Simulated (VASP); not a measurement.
# BAs (F-43m) in VASP: notebook

The runs below take BAs through single point, with LDA.

Program: VASP 6.6.1. These are calculated values, not measurements. Logs are shortened: lines on timing, memory, paths and dates and some standing lists are left out, and cuts for length are marked.

## Step 1: The cell of the first run

It takes space group F-43m (No. 216, cubic). Conventional cell: a = 4.563 Å, b = 4.563 Å, c = 4.563 Å, α = 90.00°, β = 90.00°, γ = 90.00°. B (site symmetry -43m) has 4 As at 1.98 Å within 2.6 Å. Within 2.6 Å of As (site symmetry -43m) lie 4 B at 1.98 Å.

## Step 2: Single point, LDA

INCAR reads:

```
SYSTEM = BAs
PREC = Accurate
ENCUT = 560
EDIFF = 1E-6
ISMEAR = 0
SIGMA = 0.01
LREAL = .False.
LASPH = .True.
NELM = 120
ALGO = Normal
ISIF = 2
LWAVE = .False.
LCHARG = .False.
GGA = CA
NBANDS = 16
GGA_COMPAT = .False.
```

KPOINTS reads:

```
regular mesh
0
Gamma
  10 10 10
  0 0 0
```

POSCAR reads:

```
BAs
1.0
    0.0000000000      2.2815416012      2.2815416012
    2.2815416012      0.0000000000      2.2815416012
    2.2815416012      2.2815416012      0.0000000000
B As
1 1
Direct
    0.0000000000      0.0000000000      0.0000000000
    0.7500000000      0.7500000000      0.7500000000
```

Potentials or basis: VASP PAW LDA potentials, release 64 (B, As_d).

Run with:

```console
> cat potpaw_LDA.64/B/POTCAR potpaw_LDA.64/As_d/POTCAR > POTCAR
> mpirun -np 1 vasp_std > vasp.out
```

OUTCAR:

```text
SYSTEM = BAs
   PREC = Accurate
   ENCUT = 560
   EDIFF = 1E-6
   ISMEAR = 0
   LREAL = .False.
   LASPH = .True.
   NELM = 120
   ISIF = 2
   GGA = CA

 ion  position               nearest neighbor table
   1  0.000  0.000  0.000-   2 1.98   2 1.98   2 1.98   2 1.98
   2  0.750  0.750  0.750-   1 1.98   1 1.98   1 1.98   1 1.98

  LATTYP: Found a face centered cubic cell.
 ALAT       =     4.5630832024

  Lattice vectors:

 A1 = (   0.0000000000,   2.2815416012,   2.2815416012)
 A2 = (   2.2815416012,   0.0000000000,   2.2815416012)
 A3 = (   2.2815416012,   2.2815416012,   0.0000000000)

Analysis of symmetry for initial positions (statically):
=====================================================================
 Subroutine PRICEL returns:
 Original cell was already a primitive cell.

 Routine SETGRP: Setting up the symmetry group for a
 face centered cubic supercell.

 Subroutine GETGRP returns: Found 24 space group operations
 (whereof 24 operations were pure point group operations)
 out of a pool of 48 trial point group operations.

The static configuration has the point symmetry T_d .

Analysis of symmetry for dynamics (positions and initial velocities):
=====================================================================
 Subroutine PRICEL returns:
 Original cell was already a primitive cell.

 Routine SETGRP: Setting up the symmetry group for a
 face centered cubic supercell.

 Subroutine GETGRP returns: Found 24 space group operations
 (whereof 24 operations were pure point group operations)
 out of a pool of 48 trial point group operations.

The dynamic configuration has the point symmetry T_d .

 Subroutine INISYM returns: Found 24 space group operations
 (whereof 24 operations are pure point group operations),
 and found     1 'primitive' translations

----------------------------------------------------------------------------------------

                                     Primitive cell

  volume of cell :      23.7528

  direct lattice vectors                    reciprocal lattice vectors
     0.000000000  2.281541601  2.281541601    -0.219150069  0.219150069  0.219150069
     2.281541601  0.000000000  2.281541601     0.219150069 -0.219150069  0.219150069
     2.281541601  2.281541601  0.000000000     0.219150069  0.219150069 -0.219150069

  length of vectors
     3.226587076  3.226587076  3.226587076     0.379579054  0.379579054  0.379579054

  position of ions in fractional coordinates (direct lattice)
[... 79 lines left out ...]
   EDIFF  = 0.1E-05   stopping-criterion for ELM
   LREAL  =      F    real-space projection
   EDIFFG = 0.1E-04   stopping-criterion for IOM
   NSW    =      0    number of steps for IOM
   IBRION =     -1    ionic relax: 0-MD 1-quasi-New 2-CG
   NFREE  =      0    steps in history (QN), initial steepest desc. (CG)
   ISIF   =      2    stress and relaxation
   ISYM   =      2    0-nonsym 1-usesym 2-fastsym
   POTIM  = 0.5000    time-step for ionic-motion
   TEBEG  =    0.0;   TEEND  =   0.0 temperature during run
   PSTRESS=    0.0 pullay stress
   NELECT =      18.0000    total number of electrons
   NUPDOWN=      -1.0000    fix difference up-down
   EMIN   =  10.00;   EMAX   =-10.00  energy-range for DOS
   EFERMI =   0.00;   METHOD = LEGACY
   ISMEAR =     0;   SIGMA  =   0.01  broadening in eV -4-tet -1-fermi 0-gaus
   EFERMI_NEDOS =   21; number of points for ismear=-14 and -15
   IALGO  =     38    algorithm
   IMIX   =      4    mixing-type and parameters
     AMIX     =   0.40;   BMIX     =  1.00
     AMIX_MAG =   1.60;   BMIX_MAG =  1.00
  volume/ion in A,a.u.               =      11.88        80.15
  Fermi-wavevector in a.u.,A,eV,Ry     =   1.492544  2.820500 30.309548  2.227689
  Thomas-Fermi vector in A             =   2.605059
   LORBIT       =      0    0 simple, 1 ext, 2 COOP (PROOUT), +10 PAW based schemes
   GGA     = CA    functional components
   LHFCALC =     F    Hartree Fock is set to
   AEXX    =    0.0000 exact exchange contribution
   IVDW    =     0    specifies the selected vdW correction
   LEPSILON=     F    determine dielectric tensor
   LRPA    =     F    only Hartree local field effects (RPA)
 non-spin polarized calculation
 Gauss-broadening in eV      SIGMA  =   0.01
  energy-cutoff  :      560.00
  volume of cell :       23.75
 maximum number of plane-waves:       728
 NGX is ok and might be reduce to    28

 number of electron      18.0000006 magnetization

 Free energy of the ion-electron system (eV)
  ---------------------------------------------------
  ext. energy  EPLUGINS =         0.00000000
  ---------------------------------------------------
  free energy    TOTEN  =       -12.77829738 eV

  energy without entropy =      -12.77829738  energy(sigma->0) =      -12.77829738

 E-fermi :   6.4228     XC(G=0): -12.1127

 val. band max:        6.2499227909   @ k =   0.0000   0.0000   0.0000
 cond. band min:       7.2495732344   @ k =   0.4000   0.4000   0.0000
 fundamental gap:      0.9996504435
 Fermi energy:         6.4228123424

 k-point     1 :       0.0000    0.0000    0.0000
  band No.  band energies     occupation
      1     -29.8263      2.00000
      2     -29.8263      2.00000
      3     -29.8263      2.00000
      4     -29.7868      2.00000
      5     -29.7868      2.00000
      6     -10.4478      2.00000
[... 433 lines left out ...]
      3     -29.8050      2.00000
      4     -29.7947      2.00000
      5     -29.7790      2.00000
      6      -7.4364      2.00000
[... 8 lines left out ...]
     15      23.4768      0.00000
     16      23.7983      0.00000

 [... further k-points ...]

------------------------ aborting loop because EDIFF is reached ----------------------------------------

  FORCE on cell =-STRESS in cart. coord.  units (eV):
  Direction    XX          YY          ZZ          XY          YZ          ZX
  --------------------------------------------------------------------------------------
  -------------------------------------------------------------------------------------
  Total        3.0244589      3.0244589      3.0244589     -0.0000000     -0.0000000     -0.0000000
  in kB      204.0060711    204.0060711    204.0060711     -0.0000000     -0.0000000     -0.0000000
  external PRESSURE =     204.0060711 kB  Pullay stress =       0.0000000 kB

 VOLUME and BASIS-vectors are now :
 -----------------------------------------------------------------------------
  energy-cutoff  :      560.00
  volume of cell :       23.75
      direct lattice vectors                 reciprocal lattice vectors
     0.000000000  2.281541601  2.281541601    -0.219150069  0.219150069  0.219150069
     2.281541601  0.000000000  2.281541601     0.219150069 -0.219150069  0.219150069
     2.281541601  2.281541601  0.000000000     0.219150069  0.219150069 -0.219150069

 POSITION                                       TOTAL-FORCE (eV/Angst)
 -----------------------------------------------------------------------------------
      0.00000      0.00000      0.00000         0.000000     -0.000000      0.000000
      3.42231      3.42231      3.42231        -0.000000      0.000000      0.000000
 -----------------------------------------------------------------------------------
    total drift:                               -0.000001     -0.000001     -0.000001

  FREE ENERGIE OF THE ION-ELECTRON SYSTEM (eV)
  ---------------------------------------------------
  free  energy   TOTEN  =       -12.7782973803 eV

  energy  without entropy=      -12.7782973803  energy(sigma->0) =      -12.77829738
```

Run time: 20 s. Hardware: 1 thread of Intel Xeon Platinum 8259CL at 2.50GHz (Skylake/Cascade Lake), shared host; peak memory 0.15 GiB.

What came out:

```yaml
Free_energy: -12.7783 eV
Pressure: 20.4 GPa
Band_gap_on_the_k_mesh: 1.00 eV (least direct gap 3.44 eV)
```

Levels at points of the mesh, in eV from the valence-band top:
```tsv
k point	band 6	band 7	band 8	band 9	band 10	band 11	band 12	band 13
(0.00, 0.00, 0.00)	-16.70	0.00	0.00	0.00	3.44	3.44	3.44	6.49
(0.50, 0.00, 0.00)	-13.31	-9.81	-2.06	-2.06	3.56	4.92	4.92	8.97
(0.50, 0.50, 0.00)	-11.83	-9.22	-4.67	-4.67	1.22	1.25	12.65	12.65
```

Caveat: the cell stands under pressure. A k mesh can miss the band edges.

## Step 3: Single point, LDA

This run uses another cell than the first one, of 12.10 Å³/atom.

INCAR reads:

```
SYSTEM = BAs
ALGO = Normal
EDIFF = 1E-6
ENCUT = 560
GGA_COMPAT = .FALSE.
ISIF = 2
ISMEAR = 0
LASPH = .TRUE.
LCHARG = .FALSE.
LREAL = .FALSE.
LWAVE = .FALSE.
NBANDS = 16
NELM = 120
PREC = Accurate
SIGMA = 0.01
```

KPOINTS reads:

```
k-points
0
G
  10 10 10
  0 0 0
```

POSCAR reads:

```
BAs
1.0
    0.0000000000      2.2956829298      2.2956829298
    2.2956829298      0.0000000000      2.2956829298
    2.2956829298      2.2956829298      0.0000000000
B As
1 1
Direct
    0.0000000000      0.0000000000      0.0000000000
    0.7500000000      0.7500000000      0.7500000000
```

Potentials or basis: VASP PAW LDA potentials, release 64 (B, As_d).

Run with:

```console
> cat potpaw_LDA.64/B/POTCAR potpaw_LDA.64/As_d/POTCAR > POTCAR
> mpirun -np 1 vasp_std > vasp.out
```

OUTCAR:

```text
SYSTEM = BAs
   EDIFF = 1E-6
   ENCUT = 560
   ISIF = 2
   ISMEAR = 0
   LASPH = .TRUE.
   LREAL = .FALSE.
   NELM = 120
   PREC = Accurate

 ion  position               nearest neighbor table
   1  0.000  0.000  0.000-   2 1.99   2 1.99   2 1.99   2 1.99
   2  0.750  0.750  0.750-   1 1.99   1 1.99   1 1.99   1 1.99

  LATTYP: Found a face centered cubic cell.
 ALAT       =     4.5913658596

  Lattice vectors:

 A1 = (   0.0000000000,   2.2956829298,   2.2956829298)
 A2 = (   2.2956829298,   0.0000000000,   2.2956829298)
 A3 = (   2.2956829298,   2.2956829298,   0.0000000000)

Analysis of symmetry for initial positions (statically):
=====================================================================
 Subroutine PRICEL returns:
 Original cell was already a primitive cell.

 Routine SETGRP: Setting up the symmetry group for a
 face centered cubic supercell.

 Subroutine GETGRP returns: Found 24 space group operations
 (whereof 24 operations were pure point group operations)
 out of a pool of 48 trial point group operations.

The static configuration has the point symmetry T_d .

[... 155 lines left out ...]
  ext. energy  EPLUGINS =         0.00000000
  ---------------------------------------------------
  free energy    TOTEN  =       -12.82964348 eV

  energy without entropy =      -12.82964348  energy(sigma->0) =      -12.82964348

 E-fermi :   6.1219     XC(G=0): -12.0197

 val. band max:        6.0460509088   @ k =   0.0000   0.0000   0.0000
 cond. band min:       7.0634526882   @ k =   0.4000   0.4000   0.0000
 fundamental gap:      1.0174017794
 Fermi energy:         6.1218817487

 k-point     1 :       0.0000    0.0000    0.0000
  band No.  band energies     occupation
      1     -29.9996      2.00000
      2     -29.9996      2.00000
      3     -29.9996      2.00000
      4     -29.9626      2.00000
      5     -29.9626      2.00000
      6     -10.4644      2.00000
[... 433 lines left out ...]
      3     -29.9799      2.00000
      4     -29.9698      2.00000
      5     -29.9553      2.00000
      6      -7.5061      2.00000
[... 8 lines left out ...]
     15      23.1275      0.00000
     16      23.3237      0.00000

 [... further k-points ...]
[... 5 lines left out ...]
  --------------------------------------------------------------------------------------
  -------------------------------------------------------------------------------------
  Total        2.4718900      2.4718900      2.4718900      0.0000000      0.0000000     -0.0000000
  in kB      163.6718549    163.6718549    163.6718549      0.0000000      0.0000000     -0.0000000
  external PRESSURE =     163.6718549 kB  Pullay stress =       0.0000000 kB

 VOLUME and BASIS-vectors are now :
 -----------------------------------------------------------------------------
  energy-cutoff  :      560.00
  volume of cell :       24.20
      direct lattice vectors                 reciprocal lattice vectors
     0.000000000  2.295682930  2.295682930    -0.217800112  0.217800112  0.217800112
     2.295682930  0.000000000  2.295682930     0.217800112 -0.217800112  0.217800112
     2.295682930  2.295682930  0.000000000     0.217800112  0.217800112 -0.217800112

 POSITION                                       TOTAL-FORCE (eV/Angst)
 -----------------------------------------------------------------------------------
      0.00000      0.00000      0.00000         0.000000      0.000000      0.000000
      3.44352      3.44352      3.44352        -0.000000     -0.000000     -0.000000
 -----------------------------------------------------------------------------------
    total drift:                               -0.000000     -0.000000     -0.000000

  FREE ENERGIE OF THE ION-ELECTRON SYSTEM (eV)
  ---------------------------------------------------
  free  energy   TOTEN  =       -12.8296434836 eV

  energy  without entropy=      -12.8296434836  energy(sigma->0) =      -12.82964348
```

stdout:

```text
POSCAR found type information on POSCAR B As
 POSCAR found :  2 types and       2 ions
 scaLAPACK will be used
 LDA part: xc-table for (Slater(with rela. corr.)+CA(PZ))
 , standard interpolation
 POSCAR, INCAR and KPOINTS ok, starting setup
 FFT: planning ... GRIDC
 FFT: planning ... GRID_SOFT
 FFT: planning ... GRID
 WAVECAR not read
 entering main loop
```

It took 20 s on 1 thread of AMD EPYC 7R13 (Zen 3), shared host; peak memory 0.12 GiB.

What came out:

| Property | Result |
| --- | --- |
| Free energy | -12.8296 eV |
| Pressure | 16.4 GPa |
| Band gap on the k mesh | 1.02 eV (least direct gap 3.41 eV) |

Levels at points of the mesh, in eV from the valence-band top:
```csv
k point,band 6,band 7,band 8,band 9,band 10,band 11,band 12,band 13
"(0.00, 0.00, 0.00)",-16.51,0.00,0.00,0.00,3.41,3.41,3.41,6.24
"(0.50, 0.00, 0.00)",-13.20,-9.66,-2.02,-2.02,3.43,4.90,4.90,8.94
"(0.50, 0.50, 0.00)",-11.74,-9.11,-4.59,-4.59,1.24,1.28,12.45,12.45
```

Caveat: the cell stands under pressure. A k mesh can miss the band edges.

## Step 4: Single point, LDA

This run uses another cell than the first one, of 12.54 Å³/atom.

INCAR reads:

```
SYSTEM = BAs
PREC     = Accurate       ! precision mode
ENCUT    = 500            ! plane-wave cutoff, eV
EDIFF    = 1E-6           ! SCF threshold, eV
ISMEAR   = 0              ! smearing method
SIGMA    = 0.01           ! smearing width, eV
LREAL    = .FALSE.        ! projectors in reciprocal space
LASPH    = .TRUE.         ! aspherical terms in the spheres
NELM     = 120            ! most SCF steps
ALGO     = Normal         ! electronic algorithm
ISIF     = 2              ! what is computed and relaxed
LWAVE    = .FALSE.        ! write WAVECAR
LCHARG   = .FALSE.        ! write CHGCAR
GGA      = CA             ! functional
NBANDS   = 11             ! bands
GGA_COMPAT= .FALSE.
```

KPOINTS reads:

```
Automatic mesh
0
G
  10 10 10
  0 0 0
```

POSCAR reads:

```
BAs
1.0
    0.0000000000      2.3232796409      2.3232796409
    2.3232796409      0.0000000000      2.3232796409
    2.3232796409      2.3232796409      0.0000000000
B As
1 1
Direct
    0.0000000000      0.0000000000      0.0000000000
    0.7500000000      0.7500000000      0.7500000000
```

Potentials or basis: VASP PAW LDA potentials, release 64 (B, As).

Run with:

```console
> cat potpaw_LDA.64/B/POTCAR potpaw_LDA.64/As/POTCAR > POTCAR
> mpirun -np 1 vasp_std > vasp.out
```

Run time: 7.6 s. Hardware: 1 thread of Intel Xeon (Emerald Rapids), shared host; peak memory 0.13 GiB.

It converged, with:

| Property | Result |
| --- | --- |
| Free energy | -12.8779 eV |
| Pressure | 10.2 GPa |
| Band gap on the k mesh | 1.05 eV (least direct gap 3.36 eV) |

Levels at points of the mesh, in eV from the valence-band top:
```tsv
k point	band 1	band 2	band 3	band 4	band 5	band 6	band 7	band 8
(0.00, 0.00, 0.00)	-16.16	0.00	0.00	0.00	3.36	3.36	3.36	5.78
(0.50, 0.00, 0.00)	-12.99	-9.39	-1.96	-1.96	3.20	4.85	4.85	8.85
(0.50, 0.50, 0.00)	-11.58	-8.91	-4.43	-4.43	1.27	1.31	12.04	12.04
```

Caveat: the cell stands under pressure.

## Step 5: Overview

| potentials or basis | cell | cutoff (eV) | gap on the mesh (eV) | pressure (GPa) |
| --- | --- | --- | --- | --- |
| VASP PAW LDA potentials, release 64 (B, As_d) | a = 3.227 Å, angles 60.0°, 2 atoms | 560 | 1.00 | 20.4 |
| VASP PAW LDA potentials, release 64 (B, As_d) | a = 3.247 Å, angles 60.0°, 2 atoms | 560 | 1.02 | 16.4 |
| VASP PAW LDA potentials, release 64 (B, As) | a = 3.286 Å, angles 60.0°, 2 atoms | 500 | 1.05 | 10.2 |

Alike in all rows: task single point; level LDA; no spin polarisation; k mesh 10 × 10 × 10; smearing gaussian 0.01 eV.

Caveats: the cell stands under pressure.

Total energies depend on the potentials used, so only differences within one code and one set of settings carry meaning.
